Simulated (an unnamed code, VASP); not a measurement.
**One calculation of TiO2, two programs**

```
Ti O
1.0
     4.54897    0.00000    0.00000
     0.00000    4.54897    0.00000
     0.00000    0.00000    2.91744
Ti O
2 4
Direct
  0.00000 0.00000 0.00000
  0.50000 0.50000 0.50000
  0.30394 0.30394 0.00000
  0.19606 0.80394 0.50000
  0.69606 0.69606 0.00000
  0.80394 0.19606 0.50000
```

Change from the starting cell: strained cell.

Alike in both runs: task relaxation of the atoms; functional PBE; k mesh 6 × 6 × 10; occupations gaussian, width 0.02 eV; no spin polarisation.

```csv
,VASP,unnamed code
version,VASP 6.6.1,unnamed code
potentials or method,"VASP PAW PBE potentials, release 64 (Ti_sv, O)","scalar-relativistic, plane waves, PAW"
plane-wave cutoff (eV),520,420
valence electrons in the cell,48,48
```

```tsv
	VASP	unnamed code	unnamed code less VASP
gap on the k mesh at the Fermi level, each at its own relaxed structure (eV)	1.88	1.92	+0.040
```

The unnamed code's warnings: stress scf threshold loose.

Cost of the runs:

|  | VASP | unnamed code |
| --- | --- | --- |
| wall time | not given | 4.3 s |
| run on | 1 core | 4 threads |
| processor | virtual AMD Turin | Intel Xeon 6975P-C (Granite Rapids) |
| launch command | `mpirun -np 1 vasp_std > vasp.out` | `dft run input.yaml --threads 4 --pin off --max-ram 12288MiB --backend cpu --events-out ev --progress --plain --runs-dir out` |

Each run was timed once on a host shared with other jobs, which can slow it. The unnamed code's time covers its whole relaxation, of 4 steps. The unnamed code was a development build.
